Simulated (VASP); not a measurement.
A run of VASP 6.6.1 is set up as follows.

INCAR

```
SYSTEM = EuBe4
PREC     = Accurate       ! precision mode
ENCUT    = 600            ! plane-wave cutoff, eV
EDIFF    = 1E-6           ! SCF threshold, eV
ISMEAR   = 0              ! smearing method
SIGMA    = 0.1            ! smearing width, eV
LREAL    = .FALSE.        ! projectors in reciprocal space
LASPH    = .TRUE.         ! aspherical terms in the spheres
NELM     = 150            ! most SCF steps
ALGO     = Fast           ! electronic algorithm
ISIF     = 3              ! what is computed and relaxed
LWAVE    = .FALSE.        ! write WAVECAR
LCHARG   = .FALSE.        ! write CHGCAR
ISPIN    = 2              ! spin polarisation
MAGMOM   = 7.31 0 0 0 0   ! initial moments
LORBIT   = 11             ! projections on sites
LMAXMIX  = 6              ! l up to which the mixer works
GGA      = PE             ! functional
IBRION   = 2              ! ionic algorithm
NSW      = 100            ! ionic steps
EDIFFG   = -0.01          ! ionic threshold
```

The input KPOINTS:

```
Automatic mesh
0
G
  10 10 10
  0 0 0
```

File POSCAR:

```
EuBe4
1.0
   -3.0433622619      3.0433622619      3.0433622619
    3.0433622619     -3.0433622619      3.0433622619
    3.0433622619      3.0433622619     -3.0433622619
Eu Be
1 4
Direct
    0.0000000000      0.0000000000      0.0000000000
    0.5000000000      0.5000000000      0.5000000000
    0.5000000000      0.0000000000      0.0000000000
    0.0000000000      0.0000000000      0.5000000000
    0.0000000000      0.5000000000      0.0000000000
```

Potentials or basis: VASP PAW PBE potentials, release 64 (Eu, Be).

Command:

```console
$ cat potpaw_PBE.64/Eu/POTCAR potpaw_PBE.64/Be/POTCAR > POTCAR
$ mpirun -np 1 vasp_std > vasp.out
```

What does it give for the space group after relaxing (to 0.1 Å)?

Im-3m (No. 229).

Predict the relaxed cell.

a = 5.276 Å, b = 5.276 Å, c = 5.276 Å, α = 109.47°, β = 109.47°, γ = 109.47°.

Final structure:
```cif
data_structure
_symmetry_space_group_name_H-M 'P 1'
_symmetry_Int_Tables_number 1
_cell_length_a 5.2765
_cell_length_b 5.2765
_cell_length_c 5.2765
_cell_angle_alpha 109.471
_cell_angle_beta 109.471
_cell_angle_gamma 109.471
_cell_volume 113.09
loop_
_atom_site_label
_atom_site_type_symbol
_atom_site_fract_x
_atom_site_fract_y
_atom_site_fract_z
_atom_site_occupancy
Eu1 Eu 0.00000 0.00000 0.00000 1
Be1 Be 0.50000 0.50000 0.50000 1
Be2 Be 0.50000 0.00000 0.00000 1
Be3 Be 0.00000 0.00000 0.50000 1
Be4 Be 0.00000 0.50000 0.00000 1
```

 The state reached can hang on the start; a lower one may exist.

Cost: the PBE cell relaxation behind this (5 atoms in its input) took 19 min on one MPI rank of AMD EPYC 9755. The host was shared, so the time is rough.
